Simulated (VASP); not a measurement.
# ZrH3 (P1) in VASP: further runs, part 2 of 2

VASP 6.6.1. The steps go on from the part before.

## (3) Single point, PBEsol

INCAR reads:

```
PREC = Accurate
ENCUT = 500
EDIFF = 1E-6
ISMEAR = -1
SIGMA = 0.1
LREAL = False
LASPH = True
NELM = 120
ALGO = Normal
ISIF = 2
LWAVE = False
LCHARG = False
GGA = PS
NBANDS = 16
GGA_COMPAT = False
```

KPOINTS reads:

```
Automatic mesh
0
Gamma
  4 4 4
```

POSCAR reads:

```
ZrH3
1.0
    3.1260380000      0.0000000000      0.0000000000
    0.0000000000      3.1260380000      0.0000000000
    0.0000000000      0.0000000000      3.1260380000
Zr H
1 3
Direct
    0.0000582158      0.0004406337     -0.0002579647
   -0.0029755996      0.4553644315      0.4986333334
    0.4936221495     -0.0201066342      0.5122514521
    0.5040849298      0.5248648931      0.0124609944
```

Potentials or basis: VASP PAW PBE potentials, release 64 (Zr_sv, H).

Run with:

```
> cat potpaw_PBE.64/Zr_sv/POTCAR potpaw_PBE.64/H/POTCAR > POTCAR
> mpirun -np 1 vasp_std > vasp.out
```

OUTCAR:

```text
PREC = Accurate
   ENCUT = 500
   EDIFF = 1E-6
   ISMEAR = -1
   LREAL = False
   LASPH = True
   NELM = 120
   ISIF = 2
   GGA = PS

 ion  position               nearest neighbor table
   1  0.000  0.000  1.000-   2 2.11   2 2.12   4 2.15   4 2.17   3 2.17   3 2.20   3 2.23   3 2.25
                             4 2.26   4 2.27   2 2.31   2 2.31
   2  0.997  0.455  0.499-   1 2.11   1 2.12   1 2.31   1 2.31
   3  0.494  0.980  0.512-   1 2.17   1 2.20   1 2.23   1 2.25
   4  0.504  0.525  0.012-   1 2.15   1 2.17   1 2.26   1 2.27

  LATTYP: Found a simple cubic cell.
 ALAT       =     3.1260380000

  Lattice vectors:

 A1 = (   3.1260380000,   0.0000000000,   0.0000000000)
 A2 = (   0.0000000000,   3.1260380000,   0.0000000000)
 A3 = (   0.0000000000,   0.0000000000,   3.1260380000)

Analysis of symmetry for initial positions (statically):
=====================================================================
 Subroutine PRICEL returns:
 Original cell was already a primitive cell.

 Routine SETGRP: Setting up the symmetry group for a
 simple cubic supercell.

 Subroutine GETGRP returns: Found  1 space group operations
 (whereof  1 operations were pure point group operations)
 out of a pool of 48 trial point group operations.

The static configuration has the point symmetry C_1 .

Analysis of symmetry for dynamics (positions and initial velocities):
=====================================================================
 Subroutine PRICEL returns:
 Original cell was already a primitive cell.

 Routine SETGRP: Setting up the symmetry group for a
 simple cubic supercell.

 Subroutine GETGRP returns: Found  1 space group operations
 (whereof  1 operations were pure point group operations)
 out of a pool of 48 trial point group operations.

The dynamic configuration has the point symmetry C_1 .

 Subroutine INISYM returns: Found  1 space group operations
[... 121 lines left out ...]
     AMIX_MAG =   1.60;   BMIX_MAG =  1.00
  volume/ion in A,a.u.               =       7.64        51.54
  Fermi-wavevector in a.u.,A,eV,Ry     =   1.291549  2.440674 22.695874  1.668100
  Thomas-Fermi vector in A             =   2.423312
   LORBIT       =      0    0 simple, 1 ext, 2 COOP (PROOUT), +10 PAW based schemes
   GGA     = PS    functional components
   LHFCALC =     F    Hartree Fock is set to
   AEXX    =    0.0000 exact exchange contribution
   IVDW    =     0    specifies the selected vdW correction
   LEPSILON=     F    determine dielectric tensor
   LRPA    =     F    only Hartree local field effects (RPA)
 non-spin polarized calculation
  energy-cutoff  :      500.00
  volume of cell :       30.55
 maximum number of plane-waves:       804
 NGX is ok and might be reduce to    24
   NGX = 11   NGY = 11   NGZ = 11

 number of electron      15.0000001 magnetization

 Free energy of the ion-electron system (eV)
  ---------------------------------------------------
  ext. energy  EPLUGINS =         0.00000000
  ---------------------------------------------------
  free energy    TOTEN  =       -20.19228585 eV

  energy without entropy =      -20.15002128  energy(sigma->0) =      -20.17115356

 E-fermi :   8.0457     XC(G=0): -11.3033

 val. band max:        7.9066149997   @ k =   0.0000   0.5000   0.0000
 cond. band min:       8.1465232956   @ k =   0.2500   0.5000   0.2500
 fundamental gap:      0.2399082959
 Fermi energy:         8.0456705885

 k-point     1 :       0.0000    0.0000    0.0000
  band No.  band energies     occupation
      1     -41.4775      2.00000
      2     -19.2322      2.00000
      3     -19.2300      2.00000
      4     -19.2261      2.00000
      5      -2.4228      2.00000
      6       3.5247      2.00000
[... 433 lines left out ...]
      3     -19.5087      2.00000
      4     -19.4970      2.00000
      5       0.3307      2.00000
      6       3.7440      2.00000
[... 8 lines left out ...]
     15      19.2737      0.00000
     16      19.9150      0.00000

 [... further k-points ...]

------------------------ aborting loop because EDIFF is reached ----------------------------------------

  FORCE on cell =-STRESS in cart. coord.  units (eV):
  Direction    XX          YY          ZZ          XY          YZ          ZX
  --------------------------------------------------------------------------------------
  -------------------------------------------------------------------------------------
  Total       -0.7955601     -0.4357645     -0.5930576      0.0146936      0.0086992     -0.0095693
  in kB      -41.7254273    -22.8549204    -31.1046075      0.7706473      0.4562540     -0.5018886
  external PRESSURE =     -31.8949850 kB  Pullay stress =       0.0000000 kB

 VOLUME and BASIS-vectors are now :
 -----------------------------------------------------------------------------
  energy-cutoff  :      500.00
  volume of cell :       30.55
      direct lattice vectors                 reciprocal lattice vectors
     3.126038000  0.000000000  0.000000000     0.319893744  0.000000000  0.000000000
     0.000000000  3.126038000  0.000000000     0.000000000  0.319893744  0.000000000
     0.000000000  0.000000000  3.126038000     0.000000000  0.000000000  0.319893744

 POSITION                                       TOTAL-FORCE (eV/Angst)
 -----------------------------------------------------------------------------------
      0.00018      0.00138      3.12523        -0.022373     -0.171302      0.022178
      3.11674      1.42349      1.55875         0.017690      0.301610      0.058098
      1.54308      3.06318      1.60132         0.042358      0.109952     -0.035673
      1.57579      1.64075      0.03895        -0.037675     -0.240260     -0.044603
 -----------------------------------------------------------------------------------
    total drift:                                0.000007      0.000022     -0.000006

  FREE ENERGIE OF THE ION-ELECTRON SYSTEM (eV)
  ---------------------------------------------------
  free  energy   TOTEN  =       -20.1922858499 eV

  energy  without entropy=      -20.1500212758  energy(sigma->0) =      -20.17115356
```

OSZICAR:

```text
N       E                     dE             d eps       ncg     rms          rms(c)
DAV:   1     0.838519181345E+02    0.83852E+02   -0.73766E+03  1152   0.857E+02
DAV:   2    -0.184500345063E+02   -0.10230E+03   -0.97044E+02  1536   0.241E+02
DAV:   3    -0.216323473324E+02   -0.31823E+01   -0.31550E+01  1608   0.365E+01
DAV:   4    -0.216708098959E+02   -0.38463E-01   -0.38432E-01  1336   0.379E+00
DAV:   5    -0.216717911598E+02   -0.98126E-03   -0.98124E-03  1632   0.398E-01    0.172E+01
DAV:   6    -0.203365118845E+02    0.13353E+01   -0.92919E-01  1248   0.915E+00    0.674E+00
DAV:   7    -0.201914005319E+02    0.14511E+00   -0.35867E-01  1448   0.482E+00    0.116E+00
DAV:   8    -0.201952968202E+02   -0.38963E-02   -0.56332E-02  1416   0.222E+00    0.898E-01
DAV:   9    -0.201923342934E+02    0.29625E-02   -0.37546E-03  1384   0.683E-01    0.705E-02
DAV:  10    -0.201923042189E+02    0.30075E-04   -0.40912E-04  1384   0.153E-01    0.497E-02
DAV:  11    -0.201922892029E+02    0.15016E-04   -0.23644E-05  1520   0.435E-02    0.123E-02
DAV:  12    -0.201922857678E+02    0.34351E-05   -0.51897E-06  1408   0.219E-02    0.329E-03
DAV:  13    -0.201922858499E+02   -0.82138E-07   -0.24920E-07   752   0.459E-03
   1 F= -.20192286E+02 E0= -.20171154E+02  d E =-.422646E-01
```

stdout:

```text
POSCAR found type information on POSCAR ZrH
 POSCAR found :  2 types and       4 ions
 scaLAPACK will be used
 -----------------------------------------------------------------------------
|                                                                             |
|                                                                             |
|     You enforced a specific xc type in the INCAR file but a different       |
|     I HOPE YOU KNOW WHAT YOU ARE DOING!                                     |
|                                                                             |
 -----------------------------------------------------------------------------

 LDA part: xc-table for (Slater+PW92), standard interpolation
 POSCAR, INCAR and KPOINTS ok, starting setup
 FFT: planning ... GRIDC
 FFT: planning ... GRID_SOFT
 FFT: planning ... GRID
 WAVECAR not read
 entering main loop
```

Wall time 24 s (1 thread of Intel Xeon 8259CL, shared host); peak memory 0.14 GiB.

What came out:

```
Free energy   : -20.1923 eV
Pressure      : -3.2 GPa
Largest force : 0.308 eV/Å
```

Forces on the atoms (eV/Å):
```
Zr  -0.022 -0.171  0.022
H    0.018  0.302  0.058
H    0.042  0.110 -0.036
H   -0.038 -0.240 -0.045
```

Levels at points of the mesh, in eV from the Fermi level:
| k point | band 4 | band 5 | band 6 | band 7 | band 8 | band 9 | band 10 | band 11 |
| --- | --- | --- | --- | --- | --- | --- | --- | --- |
| (0.00, 0.00, 0.00) | -27.27 | -10.47 | -4.52 | -4.43 | 3.35 | 3.36 | 3.37 | 5.36 |
| (0.50, 0.00, 0.00) | -27.21 | -6.93 | -6.63 | -1.86 | -0.26 | 0.55 | 0.68 | 3.62 |
| (0.00, 0.50, 0.00) | -27.21 | -6.98 | -6.60 | -1.88 | -0.14 | 0.56 | 0.57 | 3.63 |
| (0.00, 0.00, 0.50) | -27.21 | -6.93 | -6.61 | -1.86 | -0.60 | 0.56 | 1.04 | 3.63 |
| (0.50, 0.50, 0.00) | -27.14 | -7.16 | -3.83 | -3.69 | -1.83 | 1.18 | 1.18 | 4.98 |
| (0.00, 0.50, 0.50) | -27.15 | -7.14 | -3.78 | -3.73 | -1.91 | 1.18 | 1.18 | 4.99 |
| (0.50, 0.00, 0.50) | -27.15 | -7.15 | -3.75 | -3.73 | -1.95 | 1.20 | 1.21 | 4.98 |
| (0.50, 0.50, 0.50) | -27.78 | -6.16 | -6.16 | -6.15 | 3.17 | 5.19 | 5.20 | 5.47 |

Caveat: the k points lie up to 0.50 Å⁻¹ apart; the PAW data sets were made with another functional, which shifts forces and pressure a little.

## (4) Single point, PBEsol

INCAR reads:

```
PREC     = Accurate       # precision mode
ENCUT    = 500            # plane-wave cutoff, eV
EDIFF    = 1E-6           # SCF threshold, eV
ISMEAR   = -1             # smearing method
SIGMA    = 0.1            # smearing width, eV
LREAL    = F              # projectors in reciprocal space
LASPH    = T              # aspherical terms in the spheres
NELM     = 120            # most SCF steps
ALGO     = Normal         # electronic algorithm
ISIF     = 2              # what is computed and relaxed
LWAVE    = F              # write WAVECAR
LCHARG   = F              # write CHGCAR
GGA      = PS             # functional
NBANDS   = 16             # bands
GGA_COMPAT= F
```

KPOINTS reads:

```
regular mesh
0
Gamma
  4 4 4
```

POSCAR reads:

```
ZrH3
1.0
    3.1260380000      0.0000000000      0.0000000000
    0.0000000000      3.1260380000      0.0000000000
    0.0000000000      0.0000000000      3.1260380000
Zr H
1 3
Direct
    0.0000634425      0.0004801203     -0.0002832208
   -0.0032229905      0.4517289791      0.4986742132
    0.4931006764     -0.0218141534      0.5133836378
    0.5043807759      0.5266343300      0.0135736126
```

Run with:

```
> cat potpaw_PBE.64/Zr_sv/POTCAR potpaw_PBE.64/H/POTCAR > POTCAR
> mpirun -np 1 vasp_std > vasp.out
```

Run time: 21 s. Hardware: 1 thread of Intel Xeon 8259CL, shared host; peak memory 0.14 GiB.

Results (log left out):

```
Free energy   : -20.1862 eV
Pressure      : -3.1 GPa
Largest force : 0.341 eV/Å
```

Forces in eV/Å, atoms in the order of the input:
```
Zr  -0.026 -0.196  0.027
H    0.019  0.334  0.062
H    0.047  0.122 -0.041
H   -0.041 -0.260 -0.049
```

Stress tensor (GPa, compression positive):
```
-4.20  0.09 -0.06
 0.09 -2.08  0.05
-0.06  0.05 -2.94
```

Levels at points of the mesh, in eV from the Fermi level:
| k point | band 4 | band 5 | band 6 | band 7 | band 8 | band 9 | band 10 | band 11 |
| --- | --- | --- | --- | --- | --- | --- | --- | --- |
| (0.00, 0.00, 0.00) | -27.27 | -10.47 | -4.53 | -4.43 | 3.35 | 3.36 | 3.37 | 5.33 |
| (0.50, 0.00, 0.00) | -27.20 | -6.93 | -6.63 | -1.86 | -0.27 | 0.55 | 0.70 | 3.62 |
| (0.00, 0.50, 0.00) | -27.20 | -6.99 | -6.59 | -1.89 | -0.13 | 0.56 | 0.57 | 3.64 |
| (0.00, 0.00, 0.50) | -27.20 | -6.93 | -6.61 | -1.86 | -0.65 | 0.56 | 1.10 | 3.63 |
| (0.50, 0.50, 0.00) | -27.14 | -7.17 | -3.85 | -3.69 | -1.80 | 1.18 | 1.19 | 4.99 |
| (0.00, 0.50, 0.50) | -27.14 | -7.14 | -3.78 | -3.73 | -1.89 | 1.18 | 1.19 | 4.99 |
| (0.50, 0.00, 0.50) | -27.14 | -7.15 | -3.75 | -3.73 | -1.95 | 1.20 | 1.22 | 4.98 |
| (0.50, 0.50, 0.50) | -27.77 | -6.16 | -6.16 | -6.15 | 3.17 | 5.19 | 5.21 | 5.44 |

Caveat: the k points lie up to 0.50 Å⁻¹ apart; the PAW data sets were made with another functional, which shifts forces and pressure a little.
